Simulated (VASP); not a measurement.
Ru, 1 atom in the cell. The structure is cubic, space group Im-3m (No. 229). The conventional cell has a = 2.541 Å, b = 2.541 Å, c = 2.541 Å, α = 90.00°, β = 90.00°, γ = 90.00°. Ru (site symmetry m-3m) has 14 Ru at 2.20 to 2.54 Å within 2.9 Å. This isn't the form of Ru at room conditions, which is hcp.

* Program: VASP 6.6.1
* Task: single point
* Functional: LDA
* Potentials or basis: VASP PAW LDA potentials, release 64 (Ru_pv)
* Cutoff: 500 eV
* k mesh: 21 × 21 × 21
* Occupations: fermi-dirac, width 0.1 eV
* Spin: no spin polarisation
* Dipole correction: no
* Further INCAR settings: ALGO = Normal; EDIFF = 1e-06; NBANDS = 13

Potentials or basis: VASP PAW LDA potentials, release 64 (Ru_pv).

Command:

```console
$ cat potpaw_LDA.64/Ru_pv/POTCAR > POTCAR
$ mpirun -np 1 vasp_std > vasp.out
```

Hardware: 1 thread of Intel Xeon 8481C (shared host).

Problem. How long does it take, and how much memory?

Solution. Run time: 14 s on 1 thread of Intel Xeon 8481C, with other jobs on the host, peak memory 0.13 GiB. Counts: scf iterations 11, k points 286.
